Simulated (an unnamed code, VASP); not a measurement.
One calculation of AlIn26As27, two programs

```xyz
54
Lattice="0.0000 9.0870 9.0870 9.0870 0.0000 9.0870 9.0870 9.0870 0.0000" Properties=species:S:1:pos:R:3 pbc="T T T"
Al    0.0000    0.0000    0.0000
In    3.0074    3.0074    0.0049
In    6.0796    6.0796    0.0049
In    3.0074    0.0049    3.0074
In    6.0540    3.0330    3.0330
In    9.0821    6.0796    3.0074
In    6.0796    0.0049    6.0796
In    9.0821    3.0074    6.0796
In   12.1159    6.0581    6.0581
In    0.0049    3.0074    3.0074
In    3.0330    6.0540    3.0330
In    6.0796    9.0821    3.0074
In    3.0330    3.0330    6.0540
In    6.0540    6.0540    6.0540
In    9.0870    9.0870    6.0599
In    6.0796    3.0074    9.0821
In    9.0870    6.0599    9.0870
In   12.1141    9.0870    9.0870
In    0.0049    6.0796    6.0796
In    3.0074    9.0821    6.0796
In    6.0581   12.1159    6.0581
In    3.0074    6.0796    9.0821
In    6.0599    9.0870    9.0870
In    9.0870   12.1141    9.0870
In    6.0581    6.0581   12.1159
In    9.0870    9.0870   12.1141
In   12.1159   12.1159   12.1159
As    1.4320    1.4320    1.4320
As    4.5435    4.5435    1.5039
As    7.6550    7.6550    1.4320
As    4.5435    1.5039    4.5435
As    7.5831    4.5435    4.5435
As   10.6005    7.5735    4.5421
As    7.6550    1.4320    7.6550
As   10.6005    4.5421    7.5735
As   13.6319    7.5735    7.5735
As    1.5039    4.5435    4.5435
As    4.5435    7.5831    4.5435
As    7.5735   10.6005    4.5421
As    4.5435    4.5435    7.5831
As    7.5702    7.5702    7.5702
As   10.6038   10.6038    7.5702
As    7.5735    4.5421   10.6005
As   10.6038    7.5702   10.6038
As   13.6319   10.6005   10.6005
As    1.4320    7.6550    7.6550
As    4.5421   10.6005    7.5735
As    7.5735   13.6319    7.5735
As    4.5421    7.5735   10.6005
As    7.5702   10.6038   10.6038
As   10.6005   13.6319   10.6005
As    7.5735    7.5735   13.6319
As   10.6005   10.6005   13.6319
As   13.6305   13.6305   13.6305
```

Alike in both runs: functional PBE; k mesh 2 × 2 × 2; occupations fermi-dirac, width 0.01 eV; no spin polarisation.

The unnamed code relaxed the structure, and its values are those at the end. VASP's run is a single point on that final structure, the one shown.

|  | VASP | unnamed code |
| --- | --- | --- |
| version | VASP 6.6.1 | unnamed code |
| potentials or method | VASP PAW PBE potentials, release 64 (Al, In_d, As) | plane-wave PAW, scalar-relativistic |
| plane-wave cutoff (eV) | 520 | 420 |
| valence electrons in the cell | 476 | 746 |

```csv
,VASP,unnamed code,unnamed code less VASP
pressure (GPa),3.2,3.1,-0.05
rms of the force components (eV/Å),0.007,0.005,-0.0024
```

VASP's potentials hold 476 valence electrons a cell and the unnamed code's 746, so a difference there can come from the potentials and not from the codes. The unnamed code's warnings: stress scf threshold loose.

How long it took:

- unnamed code: 117 s of wall time on 4 threads of an Intel Xeon Platinum 8488C (Sapphire Rapids), started by `dft run input.yaml --threads 4 --pin off --max-ram 8192MiB --backend cpu --events-out ev --progress --plain --runs-dir out`.

Each run was timed once on a shared host, so it is rough. The unnamed code's time covers its whole relaxation, of 4 steps. The unnamed code was a development build. These times show the scale of the cost.
